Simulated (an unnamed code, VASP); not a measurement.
Sc2AlN2: VASP beside the unnamed code

File INCAR:

```
PREC = Accurate
ENCUT = 600
EDIFF = 1E-7
ISMEAR = 0
SIGMA = 0.2
LREAL = F
LASPH = T
NELM = 120
ALGO = Normal
ISIF = 3
LWAVE = F
LCHARG = F
GGA = PE
IBRION = 2
NSW = 36
EDIFFG = -0.08
GGA_COMPAT = F
NELMIN = 4
```

Contents of KPOINTS:

```
Automatic mesh
0
Gamma
  5 5 2
```

POSCAR

```
Sc2AlN2
1.0
    3.5449491400      0.0000000000      0.0000000000
   -1.7724745700      3.0700160100      0.0000000000
    0.0000000000      0.0000000000      7.6071668100
Sc Al N
2 1 2
Direct
    0.0000000000      0.0000000000      0.6353437500
    0.0000000000      0.0000000000      0.8855649900
    0.0000000000      0.0000000000      0.4043805700
    0.3333333300      0.6666666700      0.5494535400
    0.6666666700      0.3333333300      0.5494535400
```

Input for the unnamed code:

```yaml
crystal:
  lattice:
    - [3.54494914, 0.0, 0.0]
    - [-1.77247457, 3.07001601, 0.0]
    - [0.0, 0.0, 7.60716681]
  atoms:
    - { symbol: Sc, position: [0.0, 0.0, 0.63534375] }
    - { symbol: Sc, position: [0.0, 0.0, 0.88556499] }
    - { symbol: Al, position: [0.0, 0.0, 0.40438057] }
    - { symbol: "N", position: [0.33333333, 0.66666667, 0.54945354] }
    - { symbol: "N", position: [0.66666667, 0.33333333, 0.54945354] }
basis:
  ecutwfc: 420
kpoints:
  mp_grid: { grid: [5, 5, 2] }
hamiltonian:
  xc: pbe
scf:
  occupations: { method: gaussian, width: 0.2 }
  lower_state_search: "off"
output:
  forces: true
  stress: true
  eigenvalues: true
relax:
  adjacent_minimum: "off"
  f_tol: 0.08
  max_steps: 16
  cell: { stress_tol: 0.8 }
```

Alike in both runs: task relaxation of cell and atoms; functional PBE; k mesh 5 × 5 × 2; occupations gaussian, width 0.2 eV; no spin polarisation.

```csv
,VASP,unnamed code
version,VASP 6.6.1,unnamed code
potentials or method,"VASP PAW PBE potentials, release 64 (Sc_sv, Al, N)","scalar-relativistic, plane waves, PAW"
plane-wave cutoff (eV),600,420
valence electrons in the cell,35,35
```

|  | VASP | unnamed code | unnamed code less VASP |
| --- | --- | --- | --- |
| gap on the k mesh at the Fermi level, each at its own relaxed structure (eV) | none | none | - |
| relaxed volume (Å³/atom) | 16.78 | 16.73 | -0.053 |
| relaxed length of the cell vector where the two differ most in proportion (Å) | 3.358 | 3.354 | -0.0036 |

A gap of «none» marks a metal or a gap that the smearing closes.

The k mesh is coarse, so the values compare programs but aren't converged.

Time and hardware:

- unnamed code: 25 s of wall time on 1 thread of an Intel Xeon at 2.7 GHz, started by `dft run input.yaml --threads 1 --pin off --max-ram 2560MiB --backend cpu --events-out ev --progress --plain --runs-dir out`.

Each time is that of a single run on a host shared with other jobs, which can slow it. The unnamed code's time covers its whole relaxation, of 11 steps. The unnamed code was a development build.
